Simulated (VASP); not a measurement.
# Fe (Fm-3m) in VASP: single point with PBE

Aim: the single point of Fe with PBE.

Program: VASP 6.6.1. These are calculated values, not measurements. Logs are shortened: lines on timing, memory, paths and dates and some standing lists are left out, and cuts for length are marked.

### Step 1. The cell of the first run

It takes space group Fm-3m (No. 225, cubic). The conventional cell has a = 3.545 Å, b = 3.545 Å, c = 3.545 Å, α = 90.00°, β = 90.00°, γ = 90.00°. Fe (site symmetry m-3m) has 12 Fe at 2.51 Å within 3.3 Å.

This isn't the form of Fe at room conditions, which is bcc.

### Step 2. Single point, PBE

INCAR

```
ALGO = Normal
EDIFF = 1E-6
ENCUT = 600
GGA = PE
GGA_COMPAT = F
ISIF = 2
ISMEAR = -1
ISYM = 0
LASPH = T
LCHARG = F
LREAL = F
LWAVE = F
NBANDS = 15
NELM = 120
PREC = Accurate
SIGMA = 0.05
```

KPOINTS

```
k-points
0
Gamma
  13 8 11
```

POSCAR

```
Fe
1.0
    0.0000000000     -1.7725000000     -1.7725000000
   -3.5450000000     -1.7725000000     -1.7725000000
    0.0000000000      1.7725000000     -1.7725000000
Fe
2
Direct
    0.0000000000      0.0000000000      0.0000000000
    0.0000000000      0.5000000000      0.5000000000
```

Potentials or basis: VASP PAW PBE potentials, release 64 (Fe).

Started as:

```bash
$ cat potpaw_PBE.64/Fe/POTCAR > POTCAR
$ mpirun -np 1 vasp_std > vasp.out
```

OUTCAR:

```text
EDIFF = 1E-6
   ENCUT = 600
   GGA = PE
   ISIF = 2
   ISMEAR = -1
   ISYM = 0
   LASPH = T
   LREAL = F
   NELM = 120
   PREC = Accurate

 ion  position               nearest neighbor table
   1  0.000  0.000  0.000-   2 2.51   2 2.51   2 2.51   2 2.51   2 2.51   2 2.51   2 2.51   2 2.51

   2  0.000  0.500  0.500-   1 2.51   1 2.51   1 2.51   1 2.51   1 2.51   1 2.51   1 2.51   1 2.51

IMPORTANT INFORMATION: All symmetrisations will be switched off!
NOSYMM: (Re-)initialisation of all symmetry stuff for point group C_1.

----------------------------------------------------------------------------------------

                                     Primitive cell

  volume of cell :      22.2751

  direct lattice vectors                    reciprocal lattice vectors
     0.000000000 -1.772500000 -1.772500000     0.282087447 -0.282087447 -0.282087447
    -3.545000000 -1.772500000 -1.772500000    -0.282087447  0.000000000  0.000000000
     0.000000000  1.772500000 -1.772500000     0.000000000  0.282087447 -0.282087447

  length of vectors
     2.506693539  4.341720569  2.506693539     0.488589791  0.282087447  0.398931893

  position of ions in fractional coordinates (direct lattice)
     0.000000000  0.000000000  0.000000000
     0.000000000  0.500000000  0.500000000

  ion indices of the primitive-cell ions
   primitive index   ion index
                 1           1
                 2           2

----------------------------------------------------------------------------------------

 KPOINTS: k-points

Automatic generation of k-mesh.
 Grid dimensions read from file:
 generate k-points for:   13    8   11

 Generating k-lattice:

  Cartesian coordinates                     Fractional coordinates (reciprocal lattice)
     0.021699034 -0.021699034 -0.021699034     0.076923077  0.000000000  0.000000000
    -0.035260931  0.000000000  0.000000000     0.000000000  0.125000000  0.000000000
     0.000000000  0.025644313 -0.025644313     0.000000000  0.000000000  0.090909091

  Length of vectors
     0.037583830  0.035260931  0.036266536

  Shift w.r.t. Gamma in fractional coordinates (k-lattice)
     0.000000000  0.000000000  0.000000000

 -----------------------------------------------------------------------------
|                                                                             |
|           W    W    AA    RRRRR   N    N  II  N    N   GGGG   !!!           |
|           W    W   A  A   R    R  NN   N  II  NN   N  G    G  !!!           |
|           W    W  A    A  R    R  N N  N  II  N N  N  G       !!!           |
|           W WW W  AAAAAA  RRRRR   N  N N  II  N  N N  G  GGG   !            |
|           WW  WW  A    A  R   R   N   NN  II  N   NN  G    G                |
|           W    W  A    A  R    R  N    N  II  N    N   GGGG   !!!           |
|                                                                             |
|     Your reciprocal lattice and k-lattice belong to different lattice       |
|     classes:                                                                |
|                                                                             |
|        The reciprocal lattice is simple tetragonal,                         |
|        whereas your k-lattice is simple monoclinic.                         |
|                                                                             |
|     Results are often still useful ...                                      |
|                                                                             |
 -----------------------------------------------------------------------------

 WARNING: IBZKPT: internal override: KBLOWUP is changed to .FALSE.
      ... skipping the blow-up phase ...

 Subroutine IBZKPT returns following result:
 ===========================================

 Found    573 irreducible k-points:

 Following reciprocal coordinates:
            Coordinates               Weight
  0.000000  0.000000  0.000000      1.000000
  0.076923  0.000000  0.000000      2.000000
  0.153846  0.000000  0.000000      2.000000
  0.230769  0.000000  0.000000      2.000000
  0.307692  0.000000  0.000000      2.000000
  0.384615  0.000000  0.000000      2.000000
[... 16 lines left out ...]
  0.153846  0.250000  0.000000      2.000000
  0.230769  0.250000  0.000000      2.000000
 [... further k-points ...]
   k-points           NKPTS =    573   k-points in BZ     NKDIM =    573   number of bands    NBANDS=     15
   number of dos      NEDOS =    301   number of ions     NIONS =      2
   total plane-waves  NPLWV =  14400
   dimension x,y,z NGX =    20 NGY =   36 NGZ =   20
   dimension x,y,z NGXF=    40 NGYF=   72 NGZF=   40
   ions per type =               2
   NGX,Y,Z   is equivalent  to a cutoff of  13.26, 13.78, 13.26 a.u.
   NGXF,Y,Z  is equivalent  to a cutoff of  26.53, 27.57, 26.53 a.u.
 SYSTEM =  unknown system
   PREC   = accura    normal or accurate (medium, high low for compatibility)
   ISTART =      0    job   : 0-new  1-cont  2-samecut
   ICHARG =      2    charge: 1-file 2-atom 10-const
   ISPIN  =      1    spin polarized calculation?
   LNONCOLLINEAR =      F non collinear calculations
   LSORBIT =      F    spin-orbit coupling
   LASPH  =      T    aspherical Exc in radial PAW
   ENCUT  =  600.0 eV  44.10 Ry    6.64 a.u.   5.01  8.67  5.01*2*pi/ulx,y,z
   NELM   =    120;   NELMIN=  2; NELMDL= -5     # of ELM steps
   EDIFF  = 0.1E-05   stopping-criterion for ELM
   LREAL  =      F    real-space projection
   EDIFFG = 0.1E-04   stopping-criterion for IOM
   NSW    =      0    number of steps for IOM
   IBRION =     -1    ionic relax: 0-MD 1-quasi-New 2-CG
   NFREE  =      0    steps in history (QN), initial steepest desc. (CG)
   ISIF   =      2    stress and relaxation
   ISYM   =      0    0-nonsym 1-usesym 2-fastsym
   POTIM  = 0.5000    time-step for ionic-motion
   TEBEG  =    0.0;   TEEND  =   0.0 temperature during run
   PSTRESS=    0.0 pullay stress
   NELECT =      16.0000    total number of electrons
   NUPDOWN=      -1.0000    fix difference up-down
   EMIN   =  10.00;   EMAX   =-10.00  energy-range for DOS
   EFERMI =   0.00;   METHOD = LEGACY
   ISMEAR =    -1;   SIGMA  =   0.05  broadening in eV -4-tet -1-fermi 0-gaus
   EFERMI_NEDOS =   21; number of points for ismear=-14 and -15
   IALGO  =     38    algorithm
   IMIX   =      4    mixing-type and parameters
     AMIX     =   0.40;   BMIX     =  1.00
     AMIX_MAG =   1.60;   BMIX_MAG =  1.00
  volume/ion in A,a.u.               =      11.14        75.16
  Fermi-wavevector in a.u.,A,eV,Ry     =   1.466139  2.770602 29.246602  2.149565
  Thomas-Fermi vector in A             =   2.581913
   LORBIT       =      0    0 simple, 1 ext, 2 COOP (PROOUT), +10 PAW based schemes
   GGA     = PE    functional components
   LHFCALC =     F    Hartree Fock is set to
   AEXX    =    0.0000 exact exchange contribution
   IVDW    =     0    specifies the selected vdW correction
   LEPSILON=     F    determine dielectric tensor
   LRPA    =     F    only Hartree local field effects (RPA)
 non-spin polarized calculation
  energy-cutoff  :      600.00
  volume of cell :       22.28
 maximum number of plane-waves:       758
   NGX = 11   NGY = 17   NGZ = 11

 number of electron      16.0000003 magnetization

 Free energy of the ion-electron system (eV)
  ---------------------------------------------------
  ext. energy  EPLUGINS =         0.00000000
  ---------------------------------------------------
  free energy    TOTEN  =       -16.04273515 eV

  energy without entropy =      -16.00937242  energy(sigma->0) =      -16.02605379

 E-fermi :   5.8838     XC(G=0): -13.2794

 val. band max:        5.8823241491   @ k =   0.3846  -0.2500   0.4545
 cond. band min:       5.8839648862   @ k =   0.0769   0.0000   0.4545
 fundamental gap:      0.0016407371
 Fermi energy:         5.8837890566

 k-point     1 :       0.0000    0.0000    0.0000
  band No.  band energies     occupation
      1      -2.4621      2.00000
      2       1.4983      2.00000
      3       2.1785      2.00000
      4       4.4479      2.00000
      5       4.4521      2.00000
      6       4.4549      2.00000
      7       5.8186      1.57264
      8       5.8189      1.57060
      9       6.7317      0.00000
     10       6.9989      0.00000
     11       7.0070      0.00000
     12       8.9409      0.00000
     13      16.7162      0.00000
     14      21.2417      0.00000
     15      21.2420      0.00000

 k-point     2 :       0.0769    0.0000    0.0000
  band No.  band energies     occupation
      1      -2.2270      2.00000
      2       1.6073      2.00000
      3       2.2717      2.00000
      4       4.3673      2.00000
      5       4.5154      2.00000
      6       4.5187      2.00000
      7       5.7891      1.73850
      8       5.7898      1.73529
      9       6.4126      0.00005
     10       6.6074      0.00000
     11       6.9468      0.00000
     12       9.2614      0.00000
     13      17.1900      0.00000
     14      20.1137      0.00000
     15      21.6245      0.00000

 k-point     3 :       0.1538    0.0000    0.0000
  band No.  band energies     occupation
      1      -1.5485      2.00000
      2       1.9100      2.00000
      3       2.5282      2.00000
      4       4.1686      2.00000
      5       4.6543      2.00000
      6       4.6561      2.00000
      7       5.3759      1.99992
      8       5.7547      1.85932
      9       5.7569      1.85345
     10       6.1893      0.00443
     11       6.8845      0.00000
     12       9.5901      0.00000
     13      17.7705      0.00000
     14      18.8756      0.00000
     15      22.7012      0.00000
[... 343 lines left out ...]
 k-point    23 :       0.1538    0.2500    0.0000
  band No.  band energies     occupation
      1      -1.7276      2.00000
      2       1.8800      2.00000
      3       2.4663      2.00000
      4       4.2081      2.00000
      5       4.6290      2.00000
      6       4.6342      2.00000
      7       5.5484      1.99756
      8       5.6948      1.95535
      9       5.8145      1.59982
     10       6.3123      0.00038
     11       6.8859      0.00000
     12      10.2789      0.00000
     13      17.2142      0.00000
     14      18.1698      0.00000
     15      22.4193      0.00000

 k-point    24 :       0.2308    0.2500    0.0000
  band No.  band energies     occupation
      1      -1.1081      2.00000
      2       2.2353      2.00000
      3       2.6851      2.00000
      4       4.0033      2.00000
      5       4.7184      2.00000
      6       4.7998      2.00000
      7       4.9133      2.00000
      8       5.4937      1.99918
      9       6.0098      0.14877
     10       6.0756      0.04225
     11       6.7220      0.00000
     12      12.3144      0.00000
     13      14.8820      0.00000
     14      17.3220      0.00000
     15      23.3930      0.00000

 [... further k-points ...]

------------------------ aborting loop because EDIFF is reached ----------------------------------------

  FORCE on cell =-STRESS in cart. coord.  units (eV):
  Direction    XX          YY          ZZ          XY          YZ          ZX
  --------------------------------------------------------------------------------------
  -------------------------------------------------------------------------------------
  Total       -2.7443254     -2.7350418     -2.7350423      0.0088982      0.0300986      0.0089011
  in kB     -197.3910503   -196.7233125   -196.7233464      0.6400209      2.1648994      0.6402300
  external PRESSURE =    -196.9459031 kB  Pullay stress =       0.0000000 kB

 VOLUME and BASIS-vectors are now :
 -----------------------------------------------------------------------------
  energy-cutoff  :      600.00
  volume of cell :       22.28
      direct lattice vectors                 reciprocal lattice vectors
     0.000000000 -1.772500000 -1.772500000     0.282087447 -0.282087447 -0.282087447
    -3.545000000 -1.772500000 -1.772500000    -0.282087447  0.000000000  0.000000000
     0.000000000  1.772500000 -1.772500000     0.000000000  0.282087447 -0.282087447

 POSITION                                       TOTAL-FORCE (eV/Angst)
 -----------------------------------------------------------------------------------
      0.00000      0.00000      0.00000        -0.000000     -0.000000     -0.000000
     -1.77250      0.00000     -1.77250         0.000000      0.000000      0.000000
 -----------------------------------------------------------------------------------
    total drift:                                0.000000      0.000000     -0.000000

  FREE ENERGIE OF THE ION-ELECTRON SYSTEM (eV)
  ---------------------------------------------------
  free  energy   TOTEN  =       -16.0427351539 eV

  energy  without entropy=      -16.0093724222  energy(sigma->0) =      -16.02605379
```

Run time: 4.5 min. Hardware: 1 thread of Intel Xeon 8259CL, shared host; peak memory 0.31 GiB.

What came out:

```
Free energy            : -16.0427 eV
Pressure               : -19.7 GPa
Band gap on the k mesh : zero (bands 8 and 9 overlap by 1.38 eV)
```

Levels at points of the mesh, in eV from the Fermi level:
```csv
k point,band 6,band 7,band 8,band 9,band 10,band 11
"(0.00, 0.00, 0.00)",-1.43,-0.07,-0.06,0.85,1.12,1.12
"(0.00, 0.50, 0.00)",-0.89,-0.37,-0.37,-0.36,-0.36,0.38
```

Caveat: the cell stands under tension; the run has no spin polarisation. Spin polarisation is off, so any magnetic state and its effect on volume and gap are missing.
